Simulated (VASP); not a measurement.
Here is a VASP 6.6.1 calculation.

The input INCAR:

```
SYSTEM = K2RbYCl6
PREC     = Accurate       ! precision mode
ENCUT    = 600            ! plane-wave cutoff, eV
EDIFF    = 1E-7           ! SCF threshold, eV
ISMEAR   = 0              ! smearing method
SIGMA    = 0.01           ! smearing width, eV
LREAL    = .FALSE.        ! projectors in reciprocal space
LASPH    = .TRUE.         ! aspherical terms in the spheres
NELM     = 80             ! most SCF steps
ALGO     = Normal         ! electronic algorithm
ISIF     = 3              ! what is computed and relaxed
LWAVE    = .FALSE.        ! write WAVECAR
LCHARG   = .FALSE.        ! write CHGCAR
IBRION   = 2              ! ionic algorithm
NSW      = 80             ! ionic steps
EDIFFG   = -0.01          ! ionic threshold
```

The input KPOINTS:

```
Automatic mesh
0
G
  4 4 4
  0 0 0
```

Contents of POSCAR:

```
K2RbYCl6
1.0
    0.0000000000      5.7377940000      5.7377940000
    5.7377940000      0.0000000000      5.7377940000
    5.7377940000      5.7377940000      0.0000000000
K Rb Y Cl
2 1 1 6
Direct
    0.7500000000      0.7500000000      0.7500000000
    0.2500000000      0.2500000000      0.2500000000
    0.5000000000      0.5000000000      0.5000000000
    0.0000000000      0.0000000000      0.0000000000
    0.7703080000      0.2296920000      0.2296920000
    0.2296920000      0.2296920000      0.7703080000
    0.2296920000      0.7703080000      0.7703080000
    0.2296920000      0.7703080000      0.2296920000
    0.7703080000      0.2296920000      0.7703080000
    0.7703080000      0.7703080000      0.2296920000
```

Potentials or basis: VASP PAW LDA potentials, release 64 (K_sv, Rb_sv, Y_sv, Cl).

The run is started by

```console
$ cat potpaw_LDA.64/K_sv/POTCAR potpaw_LDA.64/Rb_sv/POTCAR potpaw_LDA.64/Y_sv/POTCAR potpaw_LDA.64/Cl/POTCAR > POTCAR
$ mpirun -np 1 vasp_std > vasp.out
```

(1) Predict the relaxed cell.

(2) Predict the relaxed volume.

Results:

(1) a = 7.799 Å, b = 7.799 Å, c = 7.799 Å, α = 60.00°, β = 60.00°, γ = 60.00°.

(2) 33.54 Å³/atom.

Cost: the LDA cell relaxation behind this (10 atoms in its input) took 32 min (wall time) on one MPI rank of virtual AMD Turin. The host was shared, so the time is rough.
